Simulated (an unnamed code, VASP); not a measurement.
# Two plane-wave programs on NiO

The input INCAR:

```
SYSTEM = NiO
PREC = Accurate ; ENCUT = 800
EDIFF = 1E-6 ; ISMEAR = -1
SIGMA = 0.05 ; LREAL = .False.
LASPH = .True. ; NELM = 300
ALGO = All ; ISIF = 2
LWAVE = .False. ; LCHARG = .True.
ISPIN = 2 ; MAGMOM = 1 0
LORBIT = 11 ; LMAXMIX = 4
GGA = PE ; LVHAR = .True.
NBANDS = 19 ; GGA_COMPAT = .False.
ISEARCH = 1 ; KPAR = 4
```

Contents of KPOINTS:

```
Automatic mesh
0
Gamma
  11 11 11
  0 0 0
```

POSCAR

```
NiO
1.0
    2.4878053743      0.0000000000      0.0000000000
    0.0000000000      2.4878053743      0.0000000000
    0.0000000000      0.0000000000      2.4878053743
Ni O
1 1
Direct
    0.0000000000      0.0000000000      0.0000000000
    0.5000000000      0.5000000000      0.5000000000
```

Contents of input.yaml:

```yaml
crystal:
  lattice:
    - [2.4878053743, 0.0, 0.0]
    - [0.0, 2.4878053743, 0.0]
    - [0.0, 0.0, 2.4878053743]
  atoms:
    - { symbol: Ni, position: [0.0, 0.0, 0.0], spin: 1.0 }
    - { symbol: O, position: [0.5, 0.5, 0.5] }
hamiltonian:
  xc: pbe
  pseudopotentials: { kind: paw }
magnetization:
  spin_polarized: true
kpoints:
  mp_grid: { grid: [11, 11, 11] }
scf:
  occupations: { method: fermi_dirac, width: 0.05 }
output:
  forces: true
  stress: true
  eigenvalues: true
```

Alike in both runs: task single point; functional PBE; k mesh 11 × 11 × 11; occupations fermi-dirac, width 0.05 eV; collinear spin.

|  | VASP | unnamed code |
| --- | --- | --- |
| version | VASP 6.6.1 | unnamed code |
| potentials or method | VASP PAW PBE potentials, release 64 (Ni, O) | unnamed-code PAW |
| plane-wave cutoff (eV) | 800 | 420 |
| valence electrons in the cell | 16 | 24 |

```tsv
	VASP	unnamed code	unnamed code less VASP
gap on the k mesh at the Fermi level (eV)	none	none	-
net moment per atom (μB)	0.00	0.00	-0.001
```

A gap of «none» marks a metal or a gap that the smearing closes. VASP's potentials hold 16 valence electrons a cell and the unnamed code's 24, so a difference there can come from the potentials and not from the codes.

Time and hardware:

- unnamed code: 5.4 s of wall time on 1 thread of an Intel Xeon at 2.3 GHz, started by `dft run input.yaml --threads 1 --pin off --max-ram 3584MiB --backend cpu --events-out ev --progress --plain --runs-dir out`.

Each time is that of a single run on a host shared with other jobs, which can slow it. A time includes anything else that the run computed. The unnamed code was a development build. These times show the scale of the cost.
